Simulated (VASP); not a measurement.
# C (Fddd) in VASP: single point with LDA

Aim: the single point of C with LDA.

Everything below comes from runs of VASP 6.6.1. Logs are shortened: lines on timing, memory, paths and dates and some standing lists are left out, and cuts for length are marked.

### Step 1. The cell of the first run

Symmetry: Fddd, No. 70, orthorhombic system. The conventional cell has a = 3.298 Å, b = 3.470 Å, c = 3.827 Å, α = 90.00°, β = 90.00°, γ = 90.00°. Within 2.0 Å of C (site symmetry 222) lie 4 C at 1.53 Å.

### Step 2. Single point, LDA

Contents of INCAR:

```
  PREC = Accurate
  ENCUT = 1300
  EDIFF = 1E-6
  ISMEAR = 0
  SIGMA = 0.05
  LREAL = False
  LASPH = True
  NELM = 120
  ALGO = Normal
  ISIF = 2
  LWAVE = False
  LCHARG = False
  GGA = CA
  NBANDS = 11
  GGA_COMPAT = False
```

Contents of KPOINTS:

```
Automatic mesh
0
Gamma
  12 12 12
```

Contents of POSCAR:

```
C
1.0
    0.0000000000      1.9136533530      1.7348691297
    1.6487878370      0.0000000000      1.7348691297
    1.6487878370      1.9136533530      0.0000000000
C
2
Direct
    0.5000000000      0.5000000000      0.5000000000
    0.7500000000      0.7500000000      0.7500000000
```

Potentials or basis: VASP PAW LDA potentials, release 64 (C_h).

The run is started by

```sh
cat potpaw_LDA.64/C_h/POTCAR > POTCAR
mpirun -np 1 vasp_std > vasp.out
```

OUTCAR:

```text
PREC = Accurate
   ENCUT = 1300
   EDIFF = 1E-6
   ISMEAR = 0
   LREAL = False
   LASPH = True
   NELM = 120
   ISIF = 2
   GGA = CA

 ion  position               nearest neighbor table
   1  0.500  0.500  0.500-
   2  0.750  0.750  0.750-

  LATTYP: Found a face centered orthorhombic cell.
 ALAT       =     3.2975756740
 B/A-ratio  =     1.0522088353
 C/A-ratio  =     1.1606425703

  Lattice vectors:

 A1 = (   0.0000000000,   1.9136533530,  -1.7348691297)
 A2 = (   1.6487878370,   1.9136533530,   0.0000000000)
 A3 = (   1.6487878370,   0.0000000000,  -1.7348691297)

Analysis of symmetry for initial positions (statically):
=====================================================================
 Subroutine PRICEL returns:
 Original cell was already a primitive cell.

 Routine SETGRP: Setting up the symmetry group for a
 face centered orthorhombic supercell.

 Subroutine GETGRP returns: Found  8 space group operations
 (whereof  4 operations were pure point group operations)
 out of a pool of  8 trial point group operations.

The static configuration has the point symmetry D_2 .
 The point group associated with its full space group is D_2h.

Analysis of symmetry for dynamics (positions and initial velocities):
=====================================================================
 Subroutine PRICEL returns:
 Original cell was already a primitive cell.

 Routine SETGRP: Setting up the symmetry group for a
 face centered orthorhombic supercell.

 Subroutine GETGRP returns: Found  8 space group operations
 (whereof  4 operations were pure point group operations)
 out of a pool of  8 trial point group operations.

The dynamic configuration has the point symmetry D_2 .
 The point group associated with its full space group is D_2h.

 Subroutine INISYM returns: Found  8 space group operations
 (whereof  4 operations are pure point group operations),
 and found     1 'primitive' translations

----------------------------------------------------------------------------------------

                                     Primitive cell

  volume of cell :      10.9477

  direct lattice vectors                    reciprocal lattice vectors
     0.000000000  1.913653353  1.734869130    -0.303253086  0.261280341  0.288206177
     1.648787837  0.000000000  1.734869130     0.303253086 -0.261280341  0.288206177
     1.648787837  1.913653353  0.000000000     0.303253086  0.261280341 -0.288206177

  length of vectors
     2.582990525  2.393380920  2.525979114     0.493247049  0.493247049  0.493247049

  position of ions in fractional coordinates (direct lattice)
     0.500000000  0.500000000  0.500000000
     0.750000000  0.750000000  0.750000000

  ion indices of the primitive-cell ions
   primitive index   ion index
                 1           1
                 2           2

----------------------------------------------------------------------------------------

 KPOINTS: Automatic mesh

Automatic generation of k-mesh.
 Grid dimensions read from file:
 generate k-points for:   12   12   12

 Generating k-lattice:

  Cartesian coordinates                     Fractional coordinates (reciprocal lattice)
    -0.025271091  0.021773362  0.024017181     0.083333333 -0.000000000  0.000000000
     0.025271091 -0.021773362  0.024017181    -0.000000000  0.083333333  0.000000000
     0.025271091  0.021773362 -0.024017181     0.000000000  0.000000000  0.083333333

  Length of vectors
     0.041103921  0.041103921  0.041103921

  Shift w.r.t. Gamma in fractional coordinates (k-lattice)
     0.000000000  0.000000000  0.000000000

 Subroutine IBZKPT returns following result:
 ===========================================

 Found    280 irreducible k-points:

 Following reciprocal coordinates:
            Coordinates               Weight
  0.000000  0.000000  0.000000      1.000000
  0.083333  0.000000  0.000000      8.000000
  0.166667 -0.000000  0.000000      8.000000
  0.250000  0.000000  0.000000      8.000000
  0.333333 -0.000000 -0.000000      8.000000
  0.416667  0.000000 -0.000000      8.000000
[... 16 lines left out ...]
  0.500000  0.166667 -0.000000      8.000000
 -0.416667  0.166667  0.000000      8.000000
 [... further k-points ...]
   k-points           NKPTS =    280   k-points in BZ     NKDIM =    280   number of bands    NBANDS=     11
   number of dos      NEDOS =    301   number of ions     NIONS =      2
   total plane-waves  NPLWV =  25200
   dimension x,y,z NGX =    30 NGY =   28 NGZ =   30
   dimension x,y,z NGXF=    60 NGYF=   56 NGZF=   60
   ions per type =               2
   NGX,Y,Z   is equivalent  to a cutoff of  19.31, 19.45, 19.74 a.u.
   NGXF,Y,Z  is equivalent  to a cutoff of  38.62, 38.90, 39.49 a.u.
 SYSTEM =  unknown system
   PREC   = accura    normal or accurate (medium, high low for compatibility)
   ISTART =      0    job   : 0-new  1-cont  2-samecut
   ICHARG =      2    charge: 1-file 2-atom 10-const
   ISPIN  =      1    spin polarized calculation?
   LNONCOLLINEAR =      F non collinear calculations
   LSORBIT =      F    spin-orbit coupling
   LASPH  =      T    aspherical Exc in radial PAW
   ENCUT  = 1300.0 eV  95.55 Ry    9.77 a.u.   7.59  7.04  7.43*2*pi/ulx,y,z
   NELM   =    120;   NELMIN=  2; NELMDL= -5     # of ELM steps
   EDIFF  = 0.1E-05   stopping-criterion for ELM
   LREAL  =      F    real-space projection
   EDIFFG = 0.1E-04   stopping-criterion for IOM
   NSW    =      0    number of steps for IOM
   IBRION =     -1    ionic relax: 0-MD 1-quasi-New 2-CG
   NFREE  =      0    steps in history (QN), initial steepest desc. (CG)
   ISIF   =      2    stress and relaxation
   ISYM   =      2    0-nonsym 1-usesym 2-fastsym
   POTIM  = 0.5000    time-step for ionic-motion
   TEBEG  =    0.0;   TEEND  =   0.0 temperature during run
   PSTRESS=    0.0 pullay stress
   NELECT =       8.0000    total number of electrons
   NUPDOWN=      -1.0000    fix difference up-down
   EMIN   =  10.00;   EMAX   =-10.00  energy-range for DOS
   EFERMI =   0.00;   METHOD = LEGACY
   ISMEAR =     0;   SIGMA  =   0.05  broadening in eV -4-tet -1-fermi 0-gaus
   EFERMI_NEDOS =   21; number of points for ismear=-14 and -15
   IALGO  =     38    algorithm
   IMIX   =      4    mixing-type and parameters
     AMIX     =   0.40;   BMIX     =  1.00
     AMIX_MAG =   1.60;   BMIX_MAG =  1.00
  volume/ion in A,a.u.               =       5.47        36.94
  Fermi-wavevector in a.u.,A,eV,Ry     =   1.474563  2.786519 29.583625  2.174335
  Thomas-Fermi vector in A             =   2.589319
   LORBIT       =      0    0 simple, 1 ext, 2 COOP (PROOUT), +10 PAW based schemes
   GGA     = CA    functional components
   LHFCALC =     F    Hartree Fock is set to
   AEXX    =    0.0000 exact exchange contribution
   IVDW    =     0    specifies the selected vdW correction
   LEPSILON=     F    determine dielectric tensor
   LRPA    =     F    only Hartree local field effects (RPA)
 non-spin polarized calculation
 Gauss-broadening in eV      SIGMA  =   0.05
  energy-cutoff  :     1300.00
  volume of cell :       10.95
 maximum number of plane-waves:      1186
   NGX = 15   NGY = 15   NGZ = 15

 number of electron       8.0000000 magnetization

 Free energy of the ion-electron system (eV)
  ---------------------------------------------------
  ext. energy  EPLUGINS =         0.00000000
  ---------------------------------------------------
  free energy    TOTEN  =       -19.87332050 eV

  energy without entropy =      -19.87332050  energy(sigma->0) =      -19.87332050

 E-fermi :  12.6601     XC(G=0): -13.8438

 val. band max:       12.4672863238   @ k =   0.0000   0.0000   0.0000
 cond. band min:      14.1749454989   @ k =   0.0000   0.4167   0.4167
 fundamental gap:      1.7076591751
 Fermi energy:        12.6601458477

 k-point     1 :       0.0000    0.0000    0.0000
  band No.  band energies     occupation
      1     -10.3395      2.00000
      2      10.0310      2.00000
      3      11.8914      2.00000
      4      12.4673      2.00000
      5      16.4520      0.00000
      6      17.0799      0.00000
      7      18.2839      0.00000
      8      25.4226      0.00000
      9      31.1354      0.00000
     10      34.0830      0.00000
     11      35.3558      0.00000

 k-point     2 :       0.0833    0.0000    0.0000
  band No.  band energies     occupation
      1     -10.1409      2.00000
      2       9.4561      2.00000
      3      11.0884      2.00000
      4      11.9722      2.00000
      5      16.8287      0.00000
      6      17.5098      0.00000
      7      18.9889      0.00000
      8      25.5479      0.00000
      9      31.4324      0.00000
     10      32.6968      0.00000
     11      37.4321      0.00000

 k-point     3 :       0.1667   -0.0000    0.0000
  band No.  band energies     occupation
      1      -9.5471      2.00000
      2       7.5356      2.00000
      3       9.7210      2.00000
      4      11.3029      2.00000
      5      17.4454      0.00000
      6      18.3852      0.00000
      7      20.3288      0.00000
      8      25.9185      0.00000
      9      31.4646      0.00000
     10      32.6110      0.00000
     11      35.9759      0.00000
[... 267 lines left out ...]
 k-point    23 :       0.5000    0.1667   -0.0000
  band No.  band energies     occupation
      1      -4.2632      2.00000
      2      -0.8029      2.00000
      3       6.1277      2.00000
      4       7.7334      2.00000
      5      18.2306      0.00000
      6      20.4985      0.00000
      7      25.1447      0.00000
      8      25.7218      0.00000
      9      31.3442      0.00000
     10      35.0330      0.00000
     11      39.3535      0.00000

 k-point    24 :      -0.4167    0.1667    0.0000
  band No.  band energies     occupation
      1      -3.8709      2.00000
      2      -1.2711      2.00000
      3       5.8301      2.00000
      4       7.8124      2.00000
      5      18.5196      0.00000
      6      20.4976      0.00000
      7      24.8579      0.00000
      8      26.9145      0.00000
      9      30.6436      0.00000
     10      35.8762      0.00000
     11      37.1298      0.00000

 [... further k-points ...]

------------------------ aborting loop because EDIFF is reached ----------------------------------------

  FORCE on cell =-STRESS in cart. coord.  units (eV):
  Direction    XX          YY          ZZ          XY          YZ          ZX
  --------------------------------------------------------------------------------------
  -------------------------------------------------------------------------------------
  Total        4.5084824     -5.6920626      2.0274506      0.0000000      0.0000000      0.0000000
  in kB      659.8059151   -833.0201231    296.7126838      0.0000000      0.0000000      0.0000000
  external PRESSURE =      41.1661586 kB  Pullay stress =       0.0000000 kB

 VOLUME and BASIS-vectors are now :
 -----------------------------------------------------------------------------
  energy-cutoff  :     1300.00
  volume of cell :       10.95
      direct lattice vectors                 reciprocal lattice vectors
     0.000000000  1.913653353  1.734869130    -0.303253086  0.261280341  0.288206177
     1.648787837  0.000000000  1.734869130     0.303253086 -0.261280341  0.288206177
     1.648787837  1.913653353  0.000000000     0.303253086  0.261280341 -0.288206177

 POSITION                                       TOTAL-FORCE (eV/Angst)
 -----------------------------------------------------------------------------------
      1.64879      1.91365      1.73487        -0.000000     -0.000000      0.000000
      2.47318      2.87048      2.60230         0.000000      0.000000     -0.000000
 -----------------------------------------------------------------------------------
    total drift:                                0.000000     -0.000000     -0.000000

  FREE ENERGIE OF THE ION-ELECTRON SYSTEM (eV)
  ---------------------------------------------------
  free  energy   TOTEN  =       -19.8733205018 eV

  energy  without entropy=      -19.8733205018  energy(sigma->0) =      -19.87332050
```

Run time: 2.2 min. Hardware: 1 thread of AMD EPYC 7R43 (Zen 3), shared host; peak memory 0.18 GiB.

What came out:

* Free energy: -19.8733 eV
* Pressure: 4.1 GPa
* Band gap on the k mesh: 1.71 eV (least direct gap 3.98 eV)

Caveat: the cell differs from its parent crystal (strain +e along x and -e along y -0.0750, strain +e along z and -e/2 along x and y -0.0175); the stress differs along the axes, from -83 to 66 GPa. A k mesh can miss the band edges.
